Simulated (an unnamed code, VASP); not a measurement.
**Two plane-wave programs on ZrC**

```
Zr C
1.0
     3.39148    0.00000    0.00000
    -1.69574    2.93710    0.00000
     0.00000    0.00000    5.29005
Zr C
2 2
Cartesian
  0.0000 1.9581 1.3225
  1.6957 0.9790 3.9675
  0.0000 0.0900 0.0000
  0.0000 0.0000 2.6450
```

Change from the starting cell: one atom moved.

Alike in both runs: task single point; functional PBE; k mesh 12 × 12 × 8; occupations gaussian, width 0.1 eV; no spin polarisation.

|  | VASP | unnamed code |
| --- | --- | --- |
| version | VASP 6.6.1 | unnamed code |
| potentials or method | VASP PAW PBE potentials, release 64 (Zr_sv, C) | scalar-relativistic, plane waves, PAW |
| plane-wave cutoff (eV) | 520 | 420 |
| valence electrons in the cell | 32 | 32 |

```csv
,VASP,unnamed code,unnamed code less VASP
gap on the k mesh at the Fermi level (eV),none,none,-
pressure (GPa),-1.7,-1.9,-0.24
"traceless stress, the component that is largest in VASP (GPa)",0.79,0.81,+0.010
rms of the force components (eV/Å),0.397,0.395,-0.0012
```

Atom by atom the forces differ by 0.001 eV/Å (rms over components). A gap of «none» marks a metal or a gap that the smearing closes.
